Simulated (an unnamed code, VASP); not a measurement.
# One calculation of Ba, two programs

File INCAR:

```
PREC = Accurate
ENCUT = 520
EDIFF = 1E-7
ISMEAR = 0
SIGMA = 0.15
LREAL = False
LASPH = True
NELM = 100
ALGO = Fast
ISIF = 2
LWAVE = False
LCHARG = False
GGA = PE
NBANDS = 11
```

The input KPOINTS:

```
Automatic mesh
0
Gamma
  14 14 14
```

Contents of POSCAR:

```
Ba
1.0
   -2.4250000000      2.4250000000      2.5750000000
    2.4250000000     -2.4250000000      2.5750000000
    2.4250000000      2.4250000000     -2.5750000000
Ba
1
Direct
    0.0000000000      0.0000000000      0.0000000000
```

Input for the unnamed code:

```yaml
crystal:
  lattice:
    - [-2.425, 2.425, 2.575]
    - [2.425, -2.425, 2.575]
    - [2.425, 2.425, -2.575]
  atoms:
    - { symbol: Ba, position: [0.0, 0.0, 0.0] }
basis:
  ecutwfc: 420
kpoints:
  mp_grid: { grid: [14, 14, 14] }
hamiltonian:
  xc: pbe
scf:
  occupations: { method: gaussian, width: 0.15 }
output:
  forces: true
  stress: true
  eigenvalues: true
```

Change from the starting cell: strain -0.030 along x and y, +0.030 along z, atoms carried along.

Alike in both runs: task single point; functional PBE; k mesh 14 × 14 × 14; occupations gaussian, width 0.15 eV; no spin polarisation.

```csv
,VASP,unnamed code
version,VASP 6.6.1,unnamed code
potentials or method,"VASP PAW PBE potentials, release 64 (Ba_sv)","scalar-relativistic, plane waves, PAW"
plane-wave cutoff (eV),520,420
valence electrons in the cell,10,10
```

The unnamed code gave:

```
gap on the k mesh at the Fermi level (eV)                     : none
pressure (GPa)                                                : 0.4
traceless stress, the component that is largest in VASP (GPa) : -0.17
```

Question: Estimate VASP's values.

Answer: gap on the k mesh at the Fermi level (eV): none; pressure (GPa): 0.5; traceless stress, the component that is largest in VASP (GPa): -0.17.

A gap of «none» marks a metal or a gap that the smearing closes. With one functional, cell and mesh, what is left measures potentials, basis and numerics.

Spin-orbit coupling is off throughout.

Run times:

- unnamed code: 8.4 s of wall time on 1 thread of a virtual AMD Turin (Zen 5), started by `dft run input.yaml --threads 1 --pin off --max-ram 2560MiB --backend cpu --events-out ev --progress --plain --runs-dir out`.

Each run was timed once on a host shared with other jobs, which can slow it. A run may also have computed things that aren't shown. The unnamed code was a development build. These times show the scale of the cost.
